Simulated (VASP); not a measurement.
# Ga3SbSe4 (I-43m) in VASP: single point with r2SCAN

Aim: the single point of Ga3SbSe4 with r2SCAN.

All numbers are computed with VASP 6.6.1; they aren't measurements. Logs are shortened: lines on timing, memory, paths and dates and some standing lists are left out, and cuts for length are marked.

### 1 The cell of the first run

It takes space group I-43m (No. 217, cubic). Conventional cell: a = 7.398 Å, b = 7.398 Å, c = 7.398 Å, α = 90.00°, β = 90.00°, γ = 90.00°. Within 3.2 Å of Sb (site symmetry -43m) lie 4 Se at 2.44 Å. Se (site symmetry 3m) has 1 Sb at 2.44 Å and 3 Ga at 3.04 Å within 3.2 Å. Within 4.0 Å of Ga (site symmetry -42m) lie 8 Se at 3.04 to 3.53 Å and 2 Sb at 3.70 Å and 4 Ga at 3.70 Å.

### 2 Single point, r2SCAN

Contents of POSCAR:

```
Ga3SbSe4
1.0
   -3.6991610000      3.6991610000      3.6991610000
    3.6991610000     -3.6991610000      3.6991610000
    3.6991610000      3.6991610000     -3.6991610000
Sb Se Ga
1 4 3
Direct
    0.0000000000      0.0000000000      0.0000000000
    0.3804000000      0.3804000000      0.3804000000
    0.6196000000      0.0000000000      0.0000000000
    0.0000000000      0.0000000000      0.6196000000
    0.0000000000      0.6196000000      0.0000000000
    0.0000000000      0.5000000000      0.5000000000
    0.5000000000      0.0000000000      0.5000000000
    0.5000000000      0.5000000000      0.0000000000
```

Contents of INCAR.step1:

```
SYSTEM = Ga3SbSe4
ALGO = Normal ; EDIFF = 1E-5
ENCUT = 550 ; GGA = PE
GGA_COMPAT = .False. ; ISMEAR = -1
LASPH = .True. ; LCHARG = .False.
LREAL = .False. ; LWAVE = .True.
NBANDS = 44 ; NELM = 120
PREC = Accurate ; SIGMA = 0.1
```

Contents of INCAR.step2:

```
SYSTEM = Ga3SbSe4
ALGO = Normal ; EDIFF = 1E-6
ENCUT = 550 ; GGA_COMPAT = .False.
ISIF = 2 ; ISMEAR = -1
ISTART = 1 ; LASPH = .True.
LCHARG = .True. ; LELF = .True.
LMIXTAU = .True. ; LREAL = .False.
LVHAR = .True. ; LWAVE = .False.
METAGGA = R2SCAN ; NBANDS = 44
NELM = 120 ; PREC = Accurate
SIGMA = 0.1
```

Contents of KPOINTS:

```
k-points
0
Gamma
  7 7 7
  0 0 0
```

Potentials or basis: VASP PAW PBE potentials, release 64 (Sb, Se, Ga_d).

Started as:

```console
> cat potpaw_PBE.64/Sb/POTCAR potpaw_PBE.64/Se/POTCAR potpaw_PBE.64/Ga_d/POTCAR > POTCAR
> cp INCAR.step1 INCAR
> mpirun -np 1 vasp_std > vasp.out
> cp INCAR.step2 INCAR
> mpirun -np 1 vasp_std > vasp.out
```

OUTCAR:

```text
SYSTEM = Ga3SbSe4
   EDIFF = 1E-6
   ENCUT = 550
   ISIF = 2
   ISMEAR = -1
   ISTART = 1
   LASPH = .True.
   LREAL = .False.
   METAGGA = R2SCAN
   NELM = 120
   PREC = Accurate

 ion  position               nearest neighbor table
   1  0.000  0.000  0.000-   2 2.44   3 2.44   4 2.44   5 2.44
   2  0.380  0.380  0.380-   1 2.44
   3  0.620  0.000  0.000-   1 2.44
   4  0.000  0.000  0.620-   1 2.44
   5  0.000  0.620  0.000-   1 2.44
   6  0.000  0.500  0.500-
   7  0.500  0.000  0.500-
   8  0.500  0.500  0.000-

  LATTYP: Found a body centered cubic cell.
 ALAT       =     7.3983220000

  Lattice vectors:

 A1 = (  -3.6991610000,   3.6991610000,   3.6991610000)
 A2 = (   3.6991610000,  -3.6991610000,   3.6991610000)
 A3 = (   3.6991610000,   3.6991610000,  -3.6991610000)

Analysis of symmetry for initial positions (statically):
=====================================================================
 Subroutine PRICEL returns:
 Original cell was already a primitive cell.

 Routine SETGRP: Setting up the symmetry group for a
 body centered cubic supercell.

 Subroutine GETGRP returns: Found 24 space group operations
 (whereof 24 operations were pure point group operations)
 out of a pool of 48 trial point group operations.

The static configuration has the point symmetry T_d .

Analysis of symmetry for dynamics (positions and initial velocities):
=====================================================================
 Subroutine PRICEL returns:
 Original cell was already a primitive cell.

 Routine SETGRP: Setting up the symmetry group for a
 body centered cubic supercell.

 Subroutine GETGRP returns: Found 24 space group operations
 (whereof 24 operations were pure point group operations)
 out of a pool of 48 trial point group operations.

The dynamic configuration has the point symmetry T_d .

 Subroutine INISYM returns: Found 24 space group operations
 (whereof 24 operations are pure point group operations),
 and found     1 'primitive' translations

----------------------------------------------------------------------------------------

                                     Primitive cell

  volume of cell :     202.4742

  direct lattice vectors                    reciprocal lattice vectors
    -3.699161000  3.699161000  3.699161000     0.000000000  0.135165785  0.135165785
     3.699161000 -3.699161000  3.699161000     0.135165785  0.000000000  0.135165785
     3.699161000  3.699161000 -3.699161000     0.135165785  0.135165785  0.000000000

[... 96 lines left out ...]
   ISIF   =      2    stress and relaxation
   ISYM   =      2    0-nonsym 1-usesym 2-fastsym
   POTIM  = 0.5000    time-step for ionic-motion
   TEBEG  =    0.0;   TEEND  =   0.0 temperature during run
   PSTRESS=    0.0 pullay stress
   NELECT =      68.0000    total number of electrons
   NUPDOWN=      -1.0000    fix difference up-down
   EMIN   =  10.00;   EMAX   =-10.00  energy-range for DOS
   EFERMI =   0.00;   METHOD = LEGACY
   ISMEAR =    -1;   SIGMA  =   0.10  broadening in eV -4-tet -1-fermi 0-gaus
   EFERMI_NEDOS =   21; number of points for ismear=-14 and -15
   IALGO  =     38    algorithm
   IMIX   =      4    mixing-type and parameters
     AMIX     =   0.40;   BMIX     =  1.00
     AMIX_MAG =   1.60;   BMIX_MAG =  1.00
  volume/ion in A,a.u.               =      25.31       170.80
  Fermi-wavevector in a.u.,A,eV,Ry     =   1.137945  2.150404 17.618437  1.294919
  Thomas-Fermi vector in A             =   2.274650
   LORBIT       =      0    0 simple, 1 ext, 2 COOP (PROOUT), +10 PAW based schemes
   METAGGA = R2SCAN    functional components
   LHFCALC =     F    Hartree Fock is set to
   AEXX    =    0.0000 exact exchange contribution
   IVDW    =     0    specifies the selected vdW correction
   LEPSILON=     F    determine dielectric tensor
   LRPA    =     F    only Hartree local field effects (RPA)
 non-spin polarized calculation
  energy-cutoff  :      550.00
  volume of cell :      202.47
 maximum number of plane-waves:      5979
 NGX is ok and might be reduce to    50

 number of electron      67.9999972 magnetization

 Free energy of the ion-electron system (eV)
  ---------------------------------------------------
  ext. energy  EPLUGINS =         0.00000000
  ---------------------------------------------------
  free energy    TOTEN  =      -117.53363173 eV

  energy without entropy =     -117.51984693  energy(sigma->0) =     -117.52673933

 E-fermi :   4.3364     XC(G=0):  -9.9967

 val. band max:        4.2737324379   @ k =  -0.4286   0.4286   0.4286
 cond. band min:       4.5891589578   @ k =  -0.4286   0.4286   0.2857
 fundamental gap:      0.3154265200
 Fermi energy:         4.3363633750

 k-point     1 :       0.0000    0.0000    0.0000
  band No.  band energies     occupation
      1     -11.5791      2.00000
      2     -11.1193      2.00000
      3     -11.1193      2.00000
      4     -11.1193      2.00000
      5     -11.0959      2.00000
      6     -11.0959      2.00000
[... 929 lines left out ...]
     43       7.5017      0.00000
     44       7.7971      0.00000

------------------------ aborting loop because EDIFF is reached ----------------------------------------

  FORCE on cell =-STRESS in cart. coord.  units (eV):
  Direction    XX          YY          ZZ          XY          YZ          ZX
  --------------------------------------------------------------------------------------
  -------------------------------------------------------------------------------------
  Total        4.6319764      4.6319764      4.6319764      0.0000000      0.0000000     -0.0000000
  in kB       36.6528057     36.6528057     36.6528057      0.0000000      0.0000000     -0.0000000
  external PRESSURE =      36.6528057 kB  Pullay stress =       0.0000000 kB

 VOLUME and BASIS-vectors are now :
 -----------------------------------------------------------------------------
  energy-cutoff  :      550.00
  volume of cell :      202.47
      direct lattice vectors                 reciprocal lattice vectors
    -3.699161000  3.699161000  3.699161000     0.000000000  0.135165785  0.135165785
     3.699161000 -3.699161000  3.699161000     0.135165785  0.000000000  0.135165785
     3.699161000  3.699161000 -3.699161000     0.135165785  0.135165785  0.000000000

 POSITION                                       TOTAL-FORCE (eV/Angst)
 -----------------------------------------------------------------------------------
      0.00000      0.00000      0.00000        -0.000000      0.000000     -0.000000
      1.40716      1.40716      1.40716         0.554343      0.554343      0.554343
     -2.29200      2.29200      2.29200         0.554343     -0.554343     -0.554343
      2.29200      2.29200     -2.29200        -0.554343     -0.554343      0.554343
      2.29200     -2.29200      2.29200        -0.554343      0.554343     -0.554343
      3.69916      0.00000      0.00000        -0.000000      0.000000      0.000000
      0.00000      3.69916      0.00000        -0.000000      0.000000     -0.000000
      0.00000      0.00000      3.69916        -0.000000      0.000000     -0.000000
 -----------------------------------------------------------------------------------
    total drift:                                0.000015      0.000015      0.000016

  FREE ENERGIE OF THE ION-ELECTRON SYSTEM (eV)
  ---------------------------------------------------
  free  energy   TOTEN  =      -117.5336317333 eV

  energy  without entropy=     -117.5198469277  energy(sigma->0) =     -117.52673933
```

Wall time 21 min (1 thread of Oxide Virtual Turin-like, shared host); peak memory 0.45 GiB.

Results:

| Quantity | Value |
| --- | --- |
| Free energy | -117.5336 eV |
| Pressure | 3.7 GPa |
| Largest force | 0.960 eV/Å |
| Band gap on the k mesh | 0.32 eV (least direct gap 0.51 eV) |

Forces in eV/Å, atoms in the order of the input:
```
Sb   0.000  0.000  0.000
Se   0.554  0.554  0.554
Se   0.554 -0.554 -0.554
Se  -0.554 -0.554  0.554
Se  -0.554  0.554 -0.554
Ga   0.000  0.000  0.000
Ga   0.000  0.000  0.000
Ga   0.000  0.000  0.000
```

Caveat: the cell stands under pressure; the PAW data sets were made with another functional, which shifts forces and pressure a little; spin-orbit coupling is left out, which moves the levels of the heavy elements; an odd mesh through Γ misses points on the zone boundary, where band edges can lie.
